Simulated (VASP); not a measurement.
# BiH: relaxation of cell and atoms with PBE

Crystal: BiH.

```
CELL_PARAMETERS angstrom
3.28422 0.00000 0.00000
-1.64211 2.84422 0.00000
0.00000 0.00000 4.15485
ATOMIC_POSITIONS crystal
Bi 0.00000 0.00000 0.00000
H 0.66667 0.33333 0.00000
```

The cell was generated, and may not be a known phase.

```yaml
Program: VASP 6.6.1
Task: relaxation of cell and atoms
Functional: PBE
Potentials_or_basis: VASP PAW PBE potentials, release 64 (Bi_d, H)
Cutoff: 500 eV
k_mesh: 6 × 6 × 4
Occupations: gaussian, width 0.1 eV
Spin: no spin polarisation
Dipole_correction: no
Further_INCAR_settings: ALGO = Normal; EDIFF = 1e-07; IBRION = 2; EDIFFG = -0.04; NSW = 90; ISIF = 3
```

```
Relaxed volume                        : 21.51 Å³/atom
Relaxed cell                          : a = 3.760 Å, b = 3.760 Å, c = 3.512 Å, α = 90.00°, β = 90.00°, γ = 120.00°
Space group after relaxing (to 0.1 Å) : P-6m2 (No. 187)
Energy gained by relaxing             : 581.3 meV/atom
Ionic steps                           : 12
Pressure after relaxing               : 0.0 GPa
Band gap on the k mesh                : zero (bands 8 and 9 overlap by 3.72 eV)
```

Stress tensor (GPa, compression positive):
```
-0.03  0.00  0.00
 0.00 -0.03  0.00
 0.00  0.00  0.19
```

Step by step:
```
step  energy change (eV)  largest force (eV/Å)  pressure (GPa)  volume (Å³)
   1              0.0000                0.0000           20.85        38.81
   2             -0.9347                0.0000           -4.81        54.01
   3             -0.9903                0.0000           -1.76        49.57
   4             -0.9924                0.0000           -2.43        50.29
   5             -0.9923                0.0000           -2.21        50.05
   6             -1.0703                0.0000           -2.15        48.02
   7             -1.1267                0.0000            0.62        41.84
   8             -1.1557                0.0000           -1.25        44.63
   9             -1.1598                0.0000           -0.88        43.94
  10             -1.1598                0.0000           -0.80        43.82
  11             -1.1622                0.0000            0.33        42.77
  12             -1.1625                0.0000            0.05        43.01
```

Final structure:
```
Bi H
1.0
     3.76050    0.00000    0.00000
    -1.88025    3.25669    0.00000
     0.00000    0.00000    3.51226
Bi H
1 1
Cartesian
  0.0000 0.0000 0.0000
  1.8802 1.0856 0.0000
```

Levels at points of the mesh, in eV from the Fermi level:
| k point | band 5 | band 6 | band 7 | band 8 | band 9 | band 10 | band 11 | band 12 |
| --- | --- | --- | --- | --- | --- | --- | --- | --- |
| (0.00, 0.00, 0.00) | -22.85 | -12.88 | -0.07 | 2.01 | 2.37 | 2.37 | 5.25 | 7.86 |
| (0.50, 0.00, 0.00) | -22.86 | -10.93 | -6.40 | 0.35 | 1.57 | 3.76 | 8.02 | 9.01 |
| (0.00, 0.00, 0.50) | -22.85 | -11.82 | -4.13 | 0.60 | 3.50 | 3.50 | 8.80 | 9.25 |
| (0.50, 0.00, 0.50) | -22.79 | -9.82 | -5.62 | -2.29 | 1.48 | 2.77 | 2.96 | 7.94 |

Wall time 66 s on 1 thread of Intel Xeon 8481C (shared host), peak memory 0.15 GiB.

Caveat: the k points lie up to 0.45 Å⁻¹ apart in the final cell, too coarse for converged energies and pressures of a metal; a cell axis changed by over 15 % at a fixed basis, so the end point is rough; spin-orbit coupling is left out, which moves the levels of the heavy elements.
